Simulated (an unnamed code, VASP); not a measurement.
# Ba2SrP2: VASP beside the unnamed code

```
CELL_PARAMETERS angstrom
5.10005 0.00000 0.00000
-2.55003 4.41678 0.00000
0.00000 0.00000 7.99043
ATOMIC_POSITIONS crystal
Ba 0.66667 0.33333 0.34873
Ba 0.00000 0.00000 0.99762
Sr 0.33333 0.66667 0.65409
P 0.33333 0.66667 0.23651
P 0.66667 0.33333 0.76304
```

Alike in both runs: functional PBE; k mesh 4 × 4 × 2; occupations gaussian, width 0.2 eV; no spin polarisation.

The unnamed code relaxed the structure, and its values are those at the end. VASP's run is a single point on that final structure, the one shown.

|  | VASP | unnamed code |
| --- | --- | --- |
| version | VASP 6.6.1 | unnamed code |
| potentials or method | VASP PAW PBE potentials, release 64 (Ba_sv, Sr_sv, P) | scalar-relativistic, plane waves, PAW |
| plane-wave cutoff (eV) | 520 | 420 |
| valence electrons in the cell | 40 | 40 |

The unnamed code gave:

| Property | Result |
| --- | --- |
| gap on the k mesh at the Fermi level (eV) | 1.35 |
| least direct gap on the mesh (eV) | 1.35 |
| pressure (GPa) | 0.1 |
| rms of the force components (eV/Å) | 0.011 |

Task: Which values does VASP return?

Result: gap on the k mesh at the Fermi level (eV): 1.32; least direct gap on the mesh (eV): 1.32; pressure (GPa): 0.5; rms of the force components (eV/Å): 0.023.

Spin-orbit coupling is off throughout.

How long it took:

|  | VASP | unnamed code |
| --- | --- | --- |
| wall time | not given | 6.8 s |
| run on | 1 core | 1 thread |
| processor | Intel Xeon 6975P-C (Granite Rapids) | AMD EPYC 9R45 (Zen 5) |
| launch command | `mpirun -np 1 vasp_std > vasp.out` | `dft run input.yaml --threads 1 --pin off --max-ram 2560MiB --backend cpu --events-out ev --progress --plain --runs-dir out` |

Each time is that of a single run on a host shared with other jobs, which can slow it. The unnamed code's time covers its whole relaxation, of 5 steps. The unnamed code was a development build.
